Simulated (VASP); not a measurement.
# Be (P6_3/mmc) in VASP: further runs, part 2 of 2

VASP 6.6.1. Earlier steps stand in the parts before.

## Step 3: Single point, r2SCAN

POSCAR

```
Be
1.0
    2.2645998697      0.0000000000      0.0000000000
   -1.1322999349      1.9612010165      0.0000000000
    0.0000000000      0.0000000000      3.5612588026
Be
2
Direct
    0.3333333333      0.6666666667      0.2500000000
    0.6666666667      0.3333333333      0.7500000000
```

INCAR.step1

```
SYSTEM = Be
  PREC = Accurate
  ENCUT = 520
  ISMEAR = 1
  SIGMA = 0.1
  LREAL = .FALSE.
  LASPH = .TRUE.
  NELM = 80
  NBANDS = 9
  GGA = PE
  ALGO = Normal
  EDIFF = 1E-4
  LWAVE = .TRUE.
  LCHARG = .FALSE.
```

INCAR.step2

```
SYSTEM = Be
  PREC = Accurate
  ENCUT = 520
  EDIFF = 1E-7
  ISMEAR = 1
  SIGMA = 0.1
  LREAL = .FALSE.
  LASPH = .TRUE.
  NELM = 80
  ALGO = Normal
  ISIF = 2
  LWAVE = .FALSE.
  LCHARG = .FALSE.
  METAGGA = R2SCAN
  LMIXTAU = .TRUE.
  NBANDS = 9
  ISTART = 1
```

KPOINTS

```
regular mesh
0
G
  16 16 9
  0 0 0
```

Potentials or basis: VASP PAW PBE potentials, release 64 (Be).

Run with:

```console
cat potpaw_PBE.64/Be/POTCAR > POTCAR
cp INCAR.step1 INCAR
mpirun -np 1 vasp_std > vasp.out
cp INCAR.step2 INCAR
mpirun -np 1 vasp_std > vasp.out
```

OUTCAR:

```text
SYSTEM = Be
   PREC = Accurate
   ENCUT = 520
   EDIFF = 1E-7
   ISMEAR = 1
   LREAL = .FALSE.
   LASPH = .TRUE.
   NELM = 80
   ISIF = 2
   METAGGA = R2SCAN
   ISTART = 1

 ion  position               nearest neighbor table
   1  0.333  0.667  0.250-   2 2.21   2 2.21   2 2.21   2 2.21   2 2.21   2 2.21
   2  0.667  0.333  0.750-   1 2.21   1 2.21   1 2.21   1 2.21   1 2.21   1 2.21

  LATTYP: Found a hexagonal cell.
 ALAT       =     2.2645998697
 C/A-ratio  =     1.5725775004

  Lattice vectors:

 A1 = (   2.2645998697,   0.0000000000,   0.0000000000)
 A2 = (  -1.1322999349,   1.9612010165,   0.0000000000)
 A3 = (   0.0000000000,   0.0000000000,   3.5612588026)

Analysis of symmetry for initial positions (statically):
=====================================================================
 Subroutine PRICEL returns:
 Original cell was already a primitive cell.

 Routine SETGRP: Setting up the symmetry group for a
 hexagonal supercell.

 Subroutine GETGRP returns: Found 24 space group operations
 (whereof 12 operations were pure point group operations)
 out of a pool of 24 trial point group operations.

The static configuration has the point symmetry D_3d.
 The point group associated with its full space group is D_6h.

Analysis of symmetry for dynamics (positions and initial velocities):
=====================================================================
 Subroutine PRICEL returns:
 Original cell was already a primitive cell.

 Routine SETGRP: Setting up the symmetry group for a
 hexagonal supercell.

 Subroutine GETGRP returns: Found 24 space group operations
 (whereof 12 operations were pure point group operations)
 out of a pool of 24 trial point group operations.

The dynamic configuration has the point symmetry D_3d.
 The point group associated with its full space group is D_6h.

 Subroutine INISYM returns: Found 24 space group operations
 (whereof 12 operations are pure point group operations),
 and found     1 'primitive' translations

----------------------------------------------------------------------------------------

                                     Primitive cell

  volume of cell :      15.8167

  direct lattice vectors                    reciprocal lattice vectors
     2.264599870  0.000000000  0.000000000     0.441579112  0.254945819  0.000000000
    -1.132299935  1.961201017  0.000000000     0.000000000  0.509891639  0.000000000
     0.000000000  0.000000000  3.561258803     0.000000000  0.000000000  0.280799587

  length of vectors
     2.264599870  2.264599870  3.561258803     0.509891639  0.509891639  0.280799587

  position of ions in fractional coordinates (direct lattice)
     0.333333333  0.666666667  0.250000000
     0.666666667  0.333333333  0.750000000

  ion indices of the primitive-cell ions
   primitive index   ion index
                 1           1
                 2           2

----------------------------------------------------------------------------------------

 KPOINTS: regular mesh

Automatic generation of k-mesh.
 Grid dimensions read from file:
[... 23 lines left out ...]
  0.062500 -0.000000  0.000000      6.000000
  0.125000 -0.000000  0.000000      6.000000
  0.187500  0.000000  0.000000      6.000000
  0.250000 -0.000000  0.000000      6.000000
  0.312500  0.000000  0.000000      6.000000
[... 16 lines left out ...]
  0.187500  0.187500  0.000000      6.000000
  0.250000  0.187500  0.000000     12.000000
 [... further k-points ...]
   k-points           NKPTS =    150   k-points in BZ     NKDIM =    150   number of bands    NBANDS=      9
   number of dos      NEDOS =    301   number of ions     NIONS =      2
   total plane-waves  NPLWV =   9072
   dimension x,y,z NGX =    18 NGY =   18 NGZ =   28
   dimension x,y,z NGXF=    36 NGYF=   36 NGZF=   56
   ions per type =               2
   NGX,Y,Z   is equivalent  to a cutoff of  13.21, 13.21, 13.07 a.u.
   NGXF,Y,Z  is equivalent  to a cutoff of  26.43, 26.43, 26.14 a.u.
 SYSTEM =  Be
   PREC   = accura    normal or accurate (medium, high low for compatibility)
   ISTART =      1    job   : 0-new  1-cont  2-samecut
   ICHARG =      0    charge: 1-file 2-atom 10-const
   ISPIN  =      1    spin polarized calculation?
   LNONCOLLINEAR =      F non collinear calculations
   LSORBIT =      F    spin-orbit coupling
   LASPH  =      T    aspherical Exc in radial PAW
   ENCUT  =  520.0 eV  38.22 Ry    6.18 a.u.   4.21  4.21  6.62*2*pi/ulx,y,z
   NELM   =     80;   NELMIN=  2; NELMDL=  0     # of ELM steps
   EDIFF  = 0.1E-06   stopping-criterion for ELM
   LREAL  =      F    real-space projection
   EDIFFG = 0.1E-05   stopping-criterion for IOM
   NSW    =      0    number of steps for IOM
   IBRION =     -1    ionic relax: 0-MD 1-quasi-New 2-CG
   NFREE  =      0    steps in history (QN), initial steepest desc. (CG)
   ISIF   =      2    stress and relaxation
   ISYM   =      2    0-nonsym 1-usesym 2-fastsym
   POTIM  = 0.5000    time-step for ionic-motion
   TEBEG  =    0.0;   TEEND  =   0.0 temperature during run
   PSTRESS=    0.0 pullay stress
   NELECT =       4.0000    total number of electrons
   NUPDOWN=      -1.0000    fix difference up-down
   EMIN   =  10.00;   EMAX   =-10.00  energy-range for DOS
   EFERMI =   0.00;   METHOD = LEGACY
   ISMEAR =     1;   SIGMA  =   0.10  broadening in eV -4-tet -1-fermi 0-gaus
   EFERMI_NEDOS =   21; number of points for ismear=-14 and -15
   IALGO  =     38    algorithm
   IMIX   =      4    mixing-type and parameters
     AMIX     =   0.40;   BMIX     =  1.00
     AMIX_MAG =   1.60;   BMIX_MAG =  1.00
  volume/ion in A,a.u.               =       7.91        53.37
  Fermi-wavevector in a.u.,A,eV,Ry     =   1.035275  1.956386 14.582651  1.071795
  Thomas-Fermi vector in A             =   2.169611
   LORBIT       =      0    0 simple, 1 ext, 2 COOP (PROOUT), +10 PAW based schemes
   METAGGA = R2SCAN    functional components
   LHFCALC =     F    Hartree Fock is set to
   AEXX    =    0.0000 exact exchange contribution
   IVDW    =     0    specifies the selected vdW correction
   LEPSILON=     F    determine dielectric tensor
   LRPA    =     F    only Hartree local field effects (RPA)
 non-spin polarized calculation
 Methfessel and Paxton  Order N= 1 SIGMA  =   0.10
  energy-cutoff  :      520.00
  volume of cell :       15.82
 maximum number of plane-waves:       440
 NGX is ok and might be reduce to    18

 number of electron       4.0000000 magnetization

 Free energy of the ion-electron system (eV)
  ---------------------------------------------------
  ext. energy  EPLUGINS =         0.00000000
  ---------------------------------------------------
  free energy    TOTEN  =        -8.68602817 eV

  energy without entropy =       -8.68580027  energy(sigma->0) =       -8.68595220

 E-fermi :   7.1165     XC(G=0): -11.2603

 val. band max:        7.0890365693   @ k =   0.3125   0.1250   0.0000
 cond. band min:       7.1539375816   @ k =   0.2500   0.2500   0.1111
 fundamental gap:      0.0649010123
 Fermi energy:         7.1165245503

 k-point     1 :       0.0000    0.0000    0.0000
  band No.  band energies     occupation
      1      -5.1128      2.00000
      2       2.3881      2.00000
      3       8.2095     -0.00000
      4      24.4288      0.00000
      5      24.4288      0.00000
      6      27.4687      0.00000
      7      27.4687      0.00000
      8      29.8344      0.00000
      9      35.5738      0.00000
[... 265 lines left out ...]
 k-point    24 :       0.2500    0.1875    0.0000
  band No.  band energies     occupation
      1      -0.6134      2.00000
      2       8.0922     -0.00000
      3       8.2286     -0.00000
      4      11.2045      0.00000
      5      15.3037      0.00000
      6      19.8682      0.00000
      7      22.9485      0.00000
      8      24.2572      0.00000
      9      25.0126      0.00000

 [... further k-points ...]

------------------------ aborting loop because EDIFF is reached ----------------------------------------

  FORCE on cell =-STRESS in cart. coord.  units (eV):
  Direction    XX          YY          ZZ          XY          YZ          ZX
  --------------------------------------------------------------------------------------
  -------------------------------------------------------------------------------------
  Total        0.0259150      0.0259150      0.0072875     -0.0000000     -0.0000000      0.0000000
  in kB        2.6250927      2.6250927      0.7381948     -0.0000000     -0.0000000      0.0000000
  external PRESSURE =       1.9961267 kB  Pullay stress =       0.0000000 kB

 VOLUME and BASIS-vectors are now :
 -----------------------------------------------------------------------------
  energy-cutoff  :      520.00
  volume of cell :       15.82
      direct lattice vectors                 reciprocal lattice vectors
     2.264599870  0.000000000  0.000000000     0.441579112  0.254945819  0.000000000
    -1.132299935  1.961201017  0.000000000     0.000000000  0.509891639  0.000000000
     0.000000000  0.000000000  3.561258803     0.000000000  0.000000000  0.280799587

 POSITION                                       TOTAL-FORCE (eV/Angst)
 -----------------------------------------------------------------------------------
     -0.00000      1.30747      0.89031         0.000000      0.000000      0.000000
      1.13230      0.65373      2.67094        -0.000000     -0.000000      0.000000
 -----------------------------------------------------------------------------------
    total drift:                                0.000000     -0.000000      0.000000

  FREE ENERGIE OF THE ION-ELECTRON SYSTEM (eV)
  ---------------------------------------------------
  free  energy   TOTEN  =        -8.6860281719 eV

  energy  without entropy=       -8.6858002691  energy(sigma->0) =       -8.68595220
```

It took 61 s on 1 thread of Intel Xeon 8481C, shared host; peak memory 0.14 GiB.

What came out:

```
Free energy            : -8.6860 eV
Pressure               : 0.2 GPa
Band gap on the k mesh : zero (bands 2 and 3 overlap by 1.70 eV)
```

Stress tensor (GPa, compression positive):
```
0.26 0.00 0.00
0.00 0.26 0.00
0.00 0.00 0.07
```

Caveat: the PAW data sets were made with another functional, which shifts forces and pressure a little.

The gap in the log of VASP goes by the Fermi energy; the results here count the filled bands.